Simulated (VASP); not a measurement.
Zn2Si3N: relaxation of cell and atoms with PBE

Zn2Si3N:

```
Zn Si N
1.0
     5.09780    0.00000    0.00000
     0.00000    5.09780    0.00000
     0.00000    0.00000    4.17652
Zn Si N
2 3 1
Direct
  0.50000 0.00000 0.00000
  0.00000 0.50000 0.00000
  0.50000 0.50000 0.50000
  0.50000 0.50000 0.00000
  0.00000 0.00000 0.00000
  0.00000 0.00000 0.50000
```

The cell was generated, and may not be a known phase.

| Item | Value |
| --- | --- |
| Program | VASP 6.6.1 |
| Task | relaxation of cell and atoms |
| Functional | PBE |
| Potentials or basis | VASP PAW PBE potentials, release 64 (Zn, Si, N) |
| Cutoff | 600 eV |
| k mesh | 8 × 8 × 10 |
| Occupations | gaussian, width 0.1 eV |
| Spin | no spin polarisation |
| Dipole correction | no |
| Further INCAR settings | ALGO = Normal; EDIFF = 1e-06; IBRION = 2; EDIFFG = -0.01; NSW = 100; ISIF = 3 |

```yaml
Relaxed_volume: 17.99 Å³/atom
Relaxed_cell: a = 5.069 Å, b = 5.069 Å, c = 4.201 Å, α = 90.00°, β = 90.00°, γ = 90.00°
Space_group_after_relaxing_to_0.1_Å: P4/mmm (No. 123)
Energy_gained_by_relaxing: 0.7 meV/atom
Ionic_steps: 4
Pressure_after_relaxing: 0.0 GPa
Band_gap_on_the_k_mesh: zero (an odd number of electrons rules out a gap without spin polarisation)
```

Step by step:
```csv
step,energy change (eV),largest force (eV/Å),pressure (GPa),volume (Å³)
1,0.0000,0.0000,-0.03,108.54
2,-0.0036,0.0000,-0.26,108.48
3,-0.0037,0.0000,-0.30,108.47
4,-0.0042,0.0000,0.01,107.92
```

Final structure:
```
Zn Si N
1.0
     5.06868    0.00000    0.00000
     0.00000    5.06868    0.00000
     0.00000    0.00000    4.20072
Zn Si N
2 3 1
Direct
  0.50000 0.00000 0.00000
  0.00000 0.50000 0.00000
  0.50000 0.50000 0.50000
  0.50000 0.50000 0.00000
  0.00000 0.00000 0.00000
  0.00000 0.00000 0.50000
```

Levels at points of the mesh, in eV from the Fermi level:
| k point | band 18 | band 19 | band 20 | band 21 | band 22 | band 23 |
| --- | --- | --- | --- | --- | --- | --- |
| (0.00, 0.00, 0.00) | -2.36 | -1.44 | -1.44 | -0.89 | 1.38 | 1.38 |
| (0.50, 0.00, 0.00) | -2.96 | -2.60 | -1.60 | 0.66 | 1.30 | 2.45 |
| (0.50, 0.50, 0.00) | -1.71 | -0.57 | -0.57 | 1.34 | 1.34 | 2.83 |
| (0.00, 0.00, 0.50) | -1.58 | -1.57 | -0.58 | 0.42 | 0.42 | 0.49 |
| (0.50, 0.00, 0.50) | -1.66 | -1.54 | -1.45 | -1.18 | -0.20 | 1.41 |
| (0.50, 0.50, 0.50) | -2.85 | 0.27 | 0.41 | 0.41 | 2.58 | 2.58 |

Wall time 7 min on 1 thread of Intel(R) Xeon(R) 6975P-C (Granite Rapids) (shared host), peak memory 0.43 GiB.

Caveat: an odd number of electrons without spin polarisation forces a metal; a magnetic or distorted state may lie lower.
